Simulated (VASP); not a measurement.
# Ge3C3N8: single point with r2SCAN

Crystal: Ge3C3N8.

```
CELL_PARAMETERS angstrom
7.27644 0.00000 0.54837
0.00000 2.79587 0.00000
-3.15825 0.00000 6.26654
ATOMIC_POSITIONS crystal
Ge 0.60215 0.50000 0.80569
Ge 0.76198 0.00000 0.24627
Ge 0.17852 0.50000 0.36003
C 0.91106 0.00000 0.72047
C 0.23168 0.50000 0.79248
C 0.37470 0.00000 0.15341
N 0.32886 0.50000 0.65063
N 0.54623 0.00000 0.30799
N 0.80931 0.50000 0.70002
N 0.68851 0.00000 0.96514
N 0.09410 0.00000 0.74458
N 0.92549 0.50000 0.34638
N 0.20321 0.00000 0.20798
N 0.34421 0.50000 0.99893
```

| Quantity | Value |
| --- | --- |
| Program | VASP 6.6.1 |
| Task | single point |
| Functional | r2SCAN |
| Potentials or basis | VASP PAW PBE potentials, release 64 (Ge_d, C, N) |
| Cutoff | 660 eV |
| k mesh | 4 × 10 × 4 |
| Occupations | fermi-dirac, width 0.02 eV |
| Spin | no spin polarisation |
| Dipole correction | no |
| Further INCAR settings | ALGO = Normal; EDIFF = 1e-06; NBANDS = 60 |

The pressure is 0.7 GPa. The largest force is 0.164 eV/Å and the band gap on the k mesh is 0.06 eV (least direct gap 0.10 eV).

Forces in eV/Å, atoms in the order of the input:
```
Ge   0.013  0.000 -0.017
Ge  -0.004  0.000  0.000
Ge  -0.004  0.000  0.019
C   -0.153  0.000 -0.041
C   -0.066  0.000 -0.040
C   -0.015  0.000 -0.122
N    0.040  0.000 -0.055
N    0.049  0.000  0.135
N    0.007  0.000 -0.016
N    0.007  0.000  0.016
N    0.161  0.000  0.031
N    0.003  0.000  0.038
N   -0.039  0.000 -0.040
N    0.001  0.000  0.093
```

Stress tensor (GPa, compression positive):
```
1.06 0.00 0.15
0.00 0.42 0.00
0.15 0.00 0.71
```

Levels at points of the mesh, in eV from the valence-band top:
| k point | band 44 | band 45 | band 46 | band 47 | band 48 | band 49 | band 50 | band 51 |
| --- | --- | --- | --- | --- | --- | --- | --- | --- |
| (0.00, 0.00, 0.00) | -1.91 | -1.64 | -1.57 | -0.03 | 0.13 | 1.08 | 2.21 | 3.00 |
| (0.50, 0.00, 0.00) | -1.95 | -1.61 | -1.59 | -0.05 | 0.06 | 1.40 | 2.61 | 2.71 |
| (0.00, 0.50, 0.00) | -2.70 | -2.51 | -2.08 | -1.75 | 0.85 | 2.57 | 3.02 | 3.53 |
| (0.50, 0.50, 0.00) | -2.49 | -2.43 | -2.39 | -1.59 | 0.54 | 2.44 | 2.84 | 3.73 |
| (0.00, 0.00, 0.50) | -2.02 | -1.61 | -1.50 | -0.11 | 0.17 | 1.27 | 2.88 | 3.25 |
| (0.50, 0.00, 0.50) | -2.24 | -1.87 | -1.51 | 0.00 | 0.10 | 1.75 | 2.24 | 3.25 |
| (0.00, 0.50, 0.50) | -2.65 | -2.32 | -1.92 | -1.70 | 0.79 | 2.63 | 3.50 | 3.85 |
| (0.50, 0.50, 0.50) | -2.76 | -2.71 | -1.77 | -1.68 | 0.91 | 2.81 | 3.16 | 3.61 |

It took 21 min on 4 MPI ranks on Oxide Virtual Turin-like Processor, on a shared host, peak memory 0.66 GiB a rank.

Caveat: semilocal functionals underestimate gaps, and a narrow one can read as zero; the PAW data sets were made with another functional, which shifts forces and pressure a little. A k mesh can miss the band edges.
